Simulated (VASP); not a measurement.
# Zn2CdTe3 (P6_3mc) in VASP: notebook

The runs below take Zn2CdTe3 through single point, with PBE, PBEsol.

All numbers are computed with VASP 6.6.1; they aren't measurements. Logs are shortened: lines on timing, memory, paths and dates and some standing lists are left out, and cuts for length are marked.

### Step 1. The cell of the first run

The structure is hexagonal, space group P6_3mc (No. 186). Conventional cell: a = 4.457 Å, b = 4.457 Å, c = 22.111 Å, α = 90.00°, β = 90.00°, γ = 120.00°. Within 3.5 Å of Zn (site symmetry 3m) lie 4 Te at 2.69 to 2.71 Å. Within 3.5 Å of Zn (site symmetry 3m) lie 4 Te at 2.68 to 2.71 Å. Cd (site symmetry 3m) has 4 Te at 2.81 to 2.85 Å within 3.7 Å. Within 3.5 Å of Te (site symmetry 3m) lie 4 Zn at 2.69 to 2.71 Å. Within 3.6 Å of Te (site symmetry 3m) lie 3 Zn at 2.71 Å and 1 Cd at 2.85 Å. Te (site symmetry 3m) has 1 Zn at 2.68 Å and 3 Cd at 2.81 Å within 3.5 Å.

### Step 2. Single point, PBE

The input, POSCAR:

```
Zn2CdTe3
1.0
    4.4572321909      0.0000000000      0.0000000000
   -2.2286160954      3.8600763079      0.0000000000
    0.0000000000      0.0000000000     22.1114411000
Zn Cd Te
4 2 6
Direct
    0.3333333333      0.6666666667      0.0031390000
    0.3333333333      0.6666666667      0.6632750000
    0.6666666667      0.3333333333      0.1632750000
    0.6666666667      0.3333333333      0.5031390000
    0.3333333333      0.6666666667      0.3354000000
    0.6666666667      0.3333333333      0.8354000000
    0.3333333333      0.6666666667      0.1246060000
    0.3333333333      0.6666666667      0.4642730000
    0.3333333333      0.6666666667      0.7843070000
    0.6666666667      0.3333333333      0.2843070000
    0.6666666667      0.3333333333      0.6246060000
    0.6666666667      0.3333333333      0.9642730000
```

The input, INCAR.step1:

```
SYSTEM = Zn2CdTe3
PREC = Accurate
ENCUT = 520
EDIFF = 1E-6
ISMEAR = 0
SIGMA = 0.02
LREAL = .False.
LASPH = .True.
NELM = 80
ALGO = Normal
ISIF = 2
LWAVE = .False.
LCHARG = .True.
GGA = PE
NBANDS = 66
```

The input, KPOINTS.step1:

```
regular mesh
0
Gamma
  6 6 2
  0 0 0
```

The input, INCAR.step2:

```
SYSTEM = Zn2CdTe3
PREC = Accurate
ENCUT = 520
EDIFF = 1E-6
ISMEAR = -5
SIGMA = 0.02
LREAL = .False.
LASPH = .True.
NELM = 80
ALGO = Normal
ISIF = 2
LWAVE = .False.
LCHARG = .False.
GGA = PE
LORBIT = 11
NBANDS = 66
NEDOS = 2001
ICHARG = 11
```

The input, KPOINTS.step2:

```
regular mesh
0
Gamma
  9 9 3
  0 0 0
```

Potentials or basis: VASP PAW PBE potentials, release 64 (Zn, Cd, Te).

Launch:

```sh
cat potpaw_PBE.64/Zn/POTCAR potpaw_PBE.64/Cd/POTCAR potpaw_PBE.64/Te/POTCAR > POTCAR
cp INCAR.step1 INCAR
cp KPOINTS.step1 KPOINTS
mpirun -np 1 vasp_std > vasp.out
cp INCAR.step2 INCAR
cp KPOINTS.step2 KPOINTS
mpirun -np 1 vasp_std > vasp.out
```

OUTCAR:

```text
SYSTEM = Zn2CdTe3
   PREC = Accurate
   ENCUT = 520
   EDIFF = 1E-6
   ISMEAR = -5
   LREAL = .False.
   LASPH = .True.
   NELM = 80
   ISIF = 2
   GGA = PE
   LORBIT = 11
   ICHARG = 11

 ion  position               nearest neighbor table
   1  0.333  0.667  0.003-   7 2.69  12 2.71  12 2.71  12 2.71
   2  0.333  0.667  0.663-   9 2.68  11 2.71  11 2.71  11 2.71
   3  0.667  0.333  0.163-  10 2.68   7 2.71   7 2.71   7 2.71
   4  0.667  0.333  0.503-  11 2.69   8 2.71   8 2.71   8 2.71
   5  0.333  0.667  0.335-  10 2.81  10 2.81  10 2.81   8 2.85
   6  0.667  0.333  0.835-   9 2.81   9 2.81   9 2.81  12 2.85
   7  0.333  0.667  0.125-   1 2.69   3 2.71   3 2.71   3 2.71
   8  0.333  0.667  0.464-   4 2.71   4 2.71   4 2.71   5 2.85
   9  0.333  0.667  0.784-   2 2.68   6 2.81   6 2.81   6 2.81
  10  0.667  0.333  0.284-   3 2.68   5 2.81   5 2.81   5 2.81
  11  0.667  0.333  0.625-   4 2.69   2 2.71   2 2.71   2 2.71
  12  0.667  0.333  0.964-   1 2.71   1 2.71   1 2.71   6 2.85

  LATTYP: Found a hexagonal cell.
 ALAT       =     4.4572321909
 C/A-ratio  =     4.9608008183

  Lattice vectors:

 A1 = (   4.4572321909,   0.0000000000,   0.0000000000)
 A2 = (  -2.2286160954,   3.8600763079,   0.0000000000)
 A3 = (   0.0000000000,   0.0000000000,  22.1114411000)

Analysis of symmetry for initial positions (statically):
=====================================================================
 Subroutine PRICEL returns:
 Original cell was already a primitive cell.

 Routine SETGRP: Setting up the symmetry group for a
 hexagonal supercell.

 Subroutine GETGRP returns: Found 12 space group operations
 (whereof  6 operations were pure point group operations)
 out of a pool of 24 trial point group operations.

The static configuration has the point symmetry C_3v.
 The point group associated with its full space group is C_6v.

Analysis of symmetry for dynamics (positions and initial velocities):
=====================================================================
 Subroutine PRICEL returns:
 Original cell was already a primitive cell.

 Routine SETGRP: Setting up the symmetry group for a
 hexagonal supercell.

 Subroutine GETGRP returns: Found 12 space group operations
 (whereof  6 operations were pure point group operations)
 out of a pool of 24 trial point group operations.

The dynamic configuration has the point symmetry C_3v.
 The point group associated with its full space group is C_6v.

 Subroutine INISYM returns: Found 12 space group operations
 (whereof  6 operations are pure point group operations),
 and found     1 'primitive' translations

----------------------------------------------------------------------------------------

                                     Primitive cell

  volume of cell :     380.4330

  direct lattice vectors                    reciprocal lattice vectors
     4.457232191  0.000000000  0.000000000     0.224354478  0.129531118  0.000000000
    -2.228616095  3.860076308  0.000000000     0.000000000  0.259062236  0.000000000
     0.000000000  0.000000000 22.111441100     0.000000000  0.000000000  0.045225456

  length of vectors
     4.457232191  4.457232191 22.111441100     0.259062236  0.259062236  0.045225456

  position of ions in fractional coordinates (direct lattice)
     0.333333333  0.666666667  0.003139000
     0.333333333  0.666666667  0.663275000
     0.666666667  0.333333333  0.163275000
     0.666666667  0.333333333  0.503139000
     0.333333333  0.666666667  0.335400000
     0.666666667  0.333333333  0.835400000
     0.333333333  0.666666667  0.124606000
     0.333333333  0.666666667  0.464273000
     0.333333333  0.666666667  0.784307000
     0.666666667  0.333333333  0.284307000
     0.666666667  0.333333333  0.624606000
     0.666666667  0.333333333  0.964273000

  ion indices of the primitive-cell ions
   primitive index   ion index
                 1           1
                 2           2
                 3           3
                 4           4
                 5           5
                 6           6
                 7           7
                 8           8
                 9           9
                10          10
                11          11
                12          12

[... 27 lines left out ...]

 Following reciprocal coordinates:
            Coordinates               Weight
  0.000000  0.000000  0.000000      1.000000
  0.111111  0.000000  0.000000      6.000000
  0.222222  0.000000  0.000000      6.000000
  0.333333  0.000000  0.000000      6.000000
  0.444444  0.000000  0.000000      6.000000
  0.111111  0.111111  0.000000      6.000000
[... 16 lines left out ...]
  0.333333  0.222222  0.333333     24.000000
  0.333333  0.333333  0.333333      4.000000
   k-points           NKPTS =     24   k-points in BZ     NKDIM =     24   number of bands    NBANDS=     66
   number of dos      NEDOS =   2001   number of ions     NIONS =     12
   total plane-waves  NPLWV = 217728
   dimension x,y,z NGX =    36 NGY =   36 NGZ =  168
   dimension x,y,z NGXF=    72 NGYF=   72 NGZF=  336
   ions per type =               4   2   6
   NGX,Y,Z   is equivalent  to a cutoff of  13.43, 13.43, 12.63 a.u.
   NGXF,Y,Z  is equivalent  to a cutoff of  26.85, 26.85, 25.26 a.u.
 SYSTEM =  Zn2CdTe3
   PREC   = accura    normal or accurate (medium, high low for compatibility)
   ISTART =      0    job   : 0-new  1-cont  2-samecut
   ICHARG =     11    charge: 1-file 2-atom 10-const
   ISPIN  =      1    spin polarized calculation?
   LNONCOLLINEAR =      F non collinear calculations
   LSORBIT =      F    spin-orbit coupling
   LASPH  =      T    aspherical Exc in radial PAW
   ENCUT  =  520.0 eV  38.22 Ry    6.18 a.u.   8.29  8.29 41.11*2*pi/ulx,y,z
   NELM   =     80;   NELMIN=  2; NELMDL=  0     # of ELM steps
   EDIFF  = 0.1E-05   stopping-criterion for ELM
   LREAL  =      F    real-space projection
   EDIFFG = 0.1E-04   stopping-criterion for IOM
   NSW    =      0    number of steps for IOM
   IBRION =     -1    ionic relax: 0-MD 1-quasi-New 2-CG
   NFREE  =      0    steps in history (QN), initial steepest desc. (CG)
   ISIF   =      2    stress and relaxation
   ISYM   =      2    0-nonsym 1-usesym 2-fastsym
   POTIM  = 0.5000    time-step for ionic-motion
   TEBEG  =    0.0;   TEEND  =   0.0 temperature during run
   PSTRESS=    0.0 pullay stress
   NELECT =     108.0000    total number of electrons
   NUPDOWN=      -1.0000    fix difference up-down
   EMIN   =  10.00;   EMAX   =-10.00  energy-range for DOS
   EFERMI =   0.00;   METHOD = LEGACY
   ISMEAR =    -5;   SIGMA  =   0.02  broadening in eV -4-tet -1-fermi 0-gaus
   EFERMI_NEDOS =   21; number of points for ismear=-14 and -15
   IALGO  =     38    algorithm
   IMIX   =      4    mixing-type and parameters
     AMIX     =   0.40;   BMIX     =  1.00
     AMIX_MAG =   1.60;   BMIX_MAG =  1.00
  volume/ion in A,a.u.               =      31.70       213.94
  Fermi-wavevector in a.u.,A,eV,Ry     =   1.075945  2.033241 15.750885  1.157657
  Thomas-Fermi vector in A             =   2.211816
   LORBIT       =     11    0 simple, 1 ext, 2 COOP (PROOUT), +10 PAW based schemes
   GGA     = PE    functional components
   LHFCALC =     F    Hartree Fock is set to
   AEXX    =    0.0000 exact exchange contribution
   IVDW    =     0    specifies the selected vdW correction
   LEPSILON=     F    determine dielectric tensor
   LRPA    =     F    only Hartree local field effects (RPA)
 non-spin polarized calculation
 Fermi weights with tetrahedron method with Bloechl corrections
  energy-cutoff  :      520.00
  volume of cell :      380.43
 maximum number of plane-waves:     10283
 NGX is ok and might be reduce to    36

 number of electron     107.9999945 magnetization

 Free energy of the ion-electron system (eV)
  ---------------------------------------------------
  ext. energy  EPLUGINS =         0.00000000
  ---------------------------------------------------
  free energy    TOTEN  =       -30.11213498 eV

  energy without entropy =      -30.11213498  energy(sigma->0) =      -30.11213498

 E-fermi :   2.5757     XC(G=0):  -8.6105

 val. band max:        2.5753816758   @ k =   0.0000   0.0000   0.0000
 cond. band min:       3.3029502695   @ k =   0.0000   0.0000   0.0000
 fundamental gap:      0.7275685937
 Fermi energy:         2.5757347371

 k-point     1 :       0.0000    0.0000    0.0000
  band No.  band energies     occupation
      1      -8.8584      2.00000
      2      -8.7931      2.00000
      3      -8.5876      2.00000
      4      -8.4259      2.00000
      5      -8.2627      2.00000
      6      -8.1657      2.00000
[... 1645 lines left out ...]
     65       8.0714      0.00000
     66       8.1478      0.00000

------------------------ aborting loop because EDIFF is reached ----------------------------------------

  FORCE on cell =-STRESS in cart. coord.  units (eV):
  Direction    XX          YY          ZZ          XY          YZ          ZX
  --------------------------------------------------------------------------------------
  -------------------------------------------------------------------------------------
  Total        0.1446978      0.1446978      0.2640620      0.0000000     -0.0000000      0.0000000
  in kB        0.6093887      0.6093887      1.1120859      0.0000000     -0.0000000      0.0000000
  external PRESSURE =       0.7769544 kB  Pullay stress =       0.0000000 kB

 VOLUME and BASIS-vectors are now :
 -----------------------------------------------------------------------------
  energy-cutoff  :      520.00
  volume of cell :      380.43
      direct lattice vectors                 reciprocal lattice vectors
     4.457232191  0.000000000  0.000000000     0.224354478  0.129531118  0.000000000
    -2.228616095  3.860076308  0.000000000     0.000000000  0.259062236  0.000000000
     0.000000000  0.000000000 22.111441100     0.000000000  0.000000000  0.045225456

 POSITION                                       TOTAL-FORCE (eV/Angst)
 -----------------------------------------------------------------------------------
     -0.00000      2.57338      0.06941         0.000000      0.000000     -0.004420
     -0.00000      2.57338     14.66597        -0.000000     -0.000000     -0.004336
      2.22862      1.28669      3.61025        -0.000000      0.000000     -0.004336
      2.22862      1.28669     11.12513         0.000000      0.000000     -0.004420
     -0.00000      2.57338      7.41618         0.000000     -0.000000      0.000705
      2.22862      1.28669     18.47190        -0.000000      0.000000      0.000705
     -0.00000      2.57338      2.75522         0.000000     -0.000000      0.004217
     -0.00000      2.57338     10.26575        -0.000000      0.000000      0.007682
     -0.00000      2.57338     17.34216        -0.000000      0.000000     -0.003848
      2.22862      1.28669      6.28644        -0.000000      0.000000     -0.003848
      2.22862      1.28669     13.81094        -0.000000      0.000000      0.004217
      2.22862      1.28669     21.32147         0.000000     -0.000000      0.007682
 -----------------------------------------------------------------------------------
    total drift:                               -0.000000     -0.000000      0.006560

  FREE ENERGIE OF THE ION-ELECTRON SYSTEM (eV)
  ---------------------------------------------------
  free  energy   TOTEN  =       -30.1121349823 eV

  energy  without entropy=      -30.1121349823  energy(sigma->0) =      -30.11213498

 total charge

# of ion       s       p       d       tot
------------------------------------------
    1        0.542   0.378   9.759  10.680
    2        0.542   0.378   9.759  10.679
    3        0.542   0.378   9.759  10.679
    4        0.542   0.378   9.759  10.680
    5        0.469   0.312   9.531  10.312
    6        0.469   0.312   9.531  10.312
    7        1.349   2.040   0.023   3.412
    8        1.349   2.036   0.022   3.407
    9        1.350   2.062   0.022   3.435
   10        1.350   2.062   0.022   3.435
   11        1.349   2.040   0.023   3.412
   12        1.349   2.036   0.022   3.407
--------------------------------------------------
tot         11.204  14.412  58.231  83.847
```

It took 8.4 min on 1 thread of AMD EPYC 9R45 (Zen 5), shared host; peak memory 0.75 GiB.

Results:

| Quantity | Value |
| --- | --- |
| Valence electrons inside the program's atomic spheres | Zn 10.68; Cd 10.31; Te 3.41, 3.44 (each value once) |

Caveat: spin-orbit coupling is left out, which moves the levels of the heavy elements.

### Step 3. Single point, PBEsol

POSCAR is that of step 2.

The input, INCAR.step1:

```
ALGO = Normal
EDIFF = 1E-6
ENCUT = 520
GGA = PS
ISIF = 2
ISMEAR = 0
LASPH = T
LCHARG = T
LREAL = F
LWAVE = F
NBANDS = 66
NELM = 80
PREC = Accurate
SIGMA = 0.02
```

The input, KPOINTS.step1:

```
k-points
0
Gamma
  6 6 2
```

The input, INCAR.step2:

```
ALGO = Normal
EDIFF = 1E-6
ENCUT = 520
GGA = PS
ICHARG = 11
ISIF = 2
ISMEAR = -5
LASPH = T
LCHARG = F
LORBIT = 11
LREAL = F
LWAVE = F
NBANDS = 66
NEDOS = 2001
NELM = 80
PREC = Accurate
SIGMA = 0.02
```

The input, KPOINTS.step2:

```
k-points
0
Gamma
  9 9 3
```

Potentials or basis: VASP PAW PBE potentials, release 64 (Zn, Cd, Te).

Launch:

```sh
cat potpaw_PBE.64/Zn/POTCAR potpaw_PBE.64/Cd/POTCAR potpaw_PBE.64/Te/POTCAR > POTCAR
cp INCAR.step1 INCAR
cp KPOINTS.step1 KPOINTS
mpirun -np 1 vasp_std > vasp.out
cp INCAR.step2 INCAR
cp KPOINTS.step2 KPOINTS
mpirun -np 1 vasp_std > vasp.out
```

OUTCAR:

```text
EDIFF = 1E-6
   ENCUT = 520
   GGA = PS
   ICHARG = 11
   ISIF = 2
   ISMEAR = -5
   LASPH = T
   LORBIT = 11
   LREAL = F
   NELM = 80
   PREC = Accurate

 ion  position               nearest neighbor table
   1  0.333  0.667  0.003-   7 2.69  12 2.71  12 2.71  12 2.71
   2  0.333  0.667  0.663-   9 2.68  11 2.71  11 2.71  11 2.71
   3  0.667  0.333  0.163-  10 2.68   7 2.71   7 2.71   7 2.71
   4  0.667  0.333  0.503-  11 2.69   8 2.71   8 2.71   8 2.71
   5  0.333  0.667  0.335-  10 2.81  10 2.81  10 2.81   8 2.85
   6  0.667  0.333  0.835-   9 2.81   9 2.81   9 2.81  12 2.85
   7  0.333  0.667  0.125-   1 2.69   3 2.71   3 2.71   3 2.71
   8  0.333  0.667  0.464-   4 2.71   4 2.71   4 2.71   5 2.85
   9  0.333  0.667  0.784-   2 2.68   6 2.81   6 2.81   6 2.81
  10  0.667  0.333  0.284-   3 2.68   5 2.81   5 2.81   5 2.81
  11  0.667  0.333  0.625-   4 2.69   2 2.71   2 2.71   2 2.71
[... 1897 lines left out ...]
     -0.00000      2.57338      7.41618        -0.000000      0.000000     -0.042519
      2.22862      1.28669     18.47190        -0.000000     -0.000000     -0.042519
     -0.00000      2.57338      2.75522         0.000000      0.000000     -0.004406
     -0.00000      2.57338     10.26575         0.000000      0.000000      0.000713
     -0.00000      2.57338     17.34216         0.000000      0.000000      0.036502
      2.22862      1.28669      6.28644         0.000000      0.000000      0.036502
      2.22862      1.28669     13.81094         0.000000      0.000000     -0.004406
      2.22862      1.28669     21.32147         0.000000      0.000000      0.000713
 -----------------------------------------------------------------------------------
    total drift:                               -0.000000     -0.000000      0.005940

  FREE ENERGIE OF THE ION-ELECTRON SYSTEM (eV)
  ---------------------------------------------------
  free  energy   TOTEN  =       -34.2379692638 eV

  energy  without entropy=      -34.2379692638  energy(sigma->0) =      -34.23796926

 total charge

# of ion       s       p       d       tot
------------------------------------------
    1        0.545   0.380   9.758  10.683
    2        0.545   0.380   9.758  10.683
    3        0.545   0.380   9.758  10.683
    4        0.545   0.380   9.758  10.683
    5        0.472   0.314   9.527  10.313
    6        0.472   0.314   9.527  10.313
    7        1.351   2.026   0.023   3.400
    8        1.351   2.022   0.022   3.395
    9        1.352   2.047   0.022   3.421
   10        1.352   2.047   0.022   3.421
   11        1.351   2.026   0.023   3.400
   12        1.351   2.022   0.022   3.395
--------------------------------------------------
tot         11.232  14.339  58.220  83.791
```

OUTCAR.step1:

```text
EDIFF = 1E-6
   ENCUT = 520
   GGA = PS
   ISIF = 2
[... 1218 lines left out ...]
     -0.00000      2.57338     17.34216         0.000000     -0.000000      0.033444
      2.22862      1.28669      6.28644        -0.000000      0.000000      0.033444
      2.22862      1.28669     13.81094        -0.000000      0.000000     -0.007289
      2.22862      1.28669     21.32147         0.000000     -0.000000     -0.000253
 -----------------------------------------------------------------------------------
    total drift:                               -0.000000     -0.000000      0.003055

  FREE ENERGIE OF THE ION-ELECTRON SYSTEM (eV)
  ---------------------------------------------------
  free  energy   TOTEN  =       -34.2163123807 eV

  energy  without entropy=      -34.2163123807  energy(sigma->0) =      -34.21631238
```

OSZICAR.step1:

```text
N       E                     dE             d eps       ncg     rms          rms(c)
DAV:   1     0.797083541514E+03    0.79708E+03   -0.46024E+04  1848   0.161E+03
DAV:   2     0.581703612744E+02   -0.73891E+03   -0.71064E+03  1848   0.380E+02
DAV:   3    -0.314781390486E+02   -0.89649E+02   -0.87112E+02  2098   0.132E+02
DAV:   4    -0.354972634129E+02   -0.40191E+01   -0.39977E+01  2102   0.250E+01
DAV:   5    -0.355893223041E+02   -0.92059E-01   -0.92024E-01  2272   0.363E+00    0.110E+01
DAV:   6    -0.342723468781E+02    0.13170E+01   -0.42543E+00  2278   0.242E+01    0.882E+00
DAV:   7    -0.342253520879E+02    0.46995E-01   -0.15849E+00  2144   0.545E+00    0.388E+00
DAV:   8    -0.342203610444E+02    0.49910E-02   -0.68440E-02  2100   0.171E+00    0.115E+00
DAV:   9    -0.342169588803E+02    0.34022E-02   -0.13912E-02  2440   0.986E-01    0.615E-01
DAV:  10    -0.342161629341E+02    0.79595E-03   -0.68777E-03  2070   0.354E-01    0.160E-01
DAV:  11    -0.342162699040E+02   -0.10697E-03   -0.81251E-04  2160   0.182E-01    0.554E-02
DAV:  12    -0.342162806640E+02   -0.10760E-04   -0.86005E-05  2214   0.928E-02    0.332E-02
DAV:  13    -0.342162969293E+02   -0.16265E-04   -0.15929E-05  1938   0.423E-02    0.198E-02
DAV:  14    -0.342163123133E+02   -0.15384E-04   -0.26963E-05  1966   0.378E-02    0.902E-03
DAV:  15    -0.342163123807E+02   -0.67303E-07   -0.24146E-06  1576   0.801E-03
   1 F= -.34216312E+02 E0= -.34216312E+02  d E =-.118058E-21
```

It took 8.1 min on 1 thread of AMD EPYC 9R45 (Zen 5), shared host; peak memory 0.75 GiB.

What came out:

* Valence electrons inside the program's atomic spheres: Zn 10.68; Cd 10.31; Te 3.40, 3.42 (each value once)

Caveat: the PAW data sets were made with another functional, which shifts forces and pressure a little; spin-orbit coupling is left out, which moves the levels of the heavy elements.
